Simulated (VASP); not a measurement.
TiO2: single point with r2SCAN

The system is TiO2.

```
CELL_PARAMETERS angstrom
4.54306 0.00000 0.00000
0.00000 4.54306 0.00000
0.00000 0.00000 2.95350
ATOMIC_POSITIONS crystal
Ti 0.00000 0.00000 0.00000
Ti 0.50000 0.50000 0.50000
O 0.30391 0.30391 0.00000
O 0.19609 0.80391 0.50000
O 0.69609 0.69609 0.00000
O 0.80391 0.19609 0.50000
```

This cell differs from its parent crystal: biaxial xy strain -1.2%.

| Quantity | Value |
| --- | --- |
| Program | VASP 6.6.1 |
| Task | single point |
| Functional | r2SCAN |
| Potentials or basis | VASP PAW PBE potentials, release 64 (Ti_sv, O) |
| Cutoff | 520 eV |
| k mesh | 6 × 6 × 8 |
| Occupations | gaussian, width 0.01 eV |
| Spin | no spin polarisation |

```json
{
 "Pressure": "6.8 GPa",
 "Largest force": "0.027 eV/Å",
 "Band gap on the k mesh": "2.25 eV"
}
```

Forces on the atoms (eV/Å):
```
Ti   0.000  0.000  0.000
Ti   0.000  0.000  0.000
O   -0.019 -0.019  0.000
O    0.019 -0.019  0.000
O    0.019  0.019  0.000
O   -0.019  0.019  0.000
```

Stress tensor (GPa, compression positive):
```
7.29 0.00 0.00
0.00 7.29 0.00
0.00 0.00 5.95
```

Levels at points of the mesh, in eV from the valence-band top:
```
           k point  band 20  band 21  band 22  band 23  band 24  band 25  band 26  band 27  band 28  band 29
(0.00, 0.00, 0.00)    -2.20    -0.81    -0.51    -0.51     0.00     2.25     2.59     2.78     2.90     2.90
(0.50, 0.00, 0.00)    -3.24    -1.82    -1.82    -0.81    -0.81     2.97     2.97     3.48     3.48     4.00
(0.50, 0.50, 0.00)    -2.29    -1.47    -1.47    -1.15    -1.15     2.30     2.30     2.92     2.92     4.28
(0.00, 0.00, 0.50)    -2.89    -2.56    -2.56    -1.51    -1.51     3.43     3.43     3.59     3.59     4.13
(0.50, 0.00, 0.50)    -2.53    -2.13    -2.13    -1.15    -1.15     2.32     2.32     3.62     3.62     4.39
(0.50, 0.50, 0.50)    -2.86    -1.40    -1.40    -0.72    -0.72     3.03     3.03     3.64     3.64     3.66
```

Run time: 2.9 min on 1 thread of Intel(R) Xeon(R) Platinum 8488C (Sapphire Rapids), on a shared host, peak memory 0.22 GiB.

Caveat: the cell differs from its parent crystal (biaxial xy strain -1.2%); the cell stands under pressure; the PAW data sets were made with another functional, which shifts forces and pressure a little. A k mesh can miss the band edges.
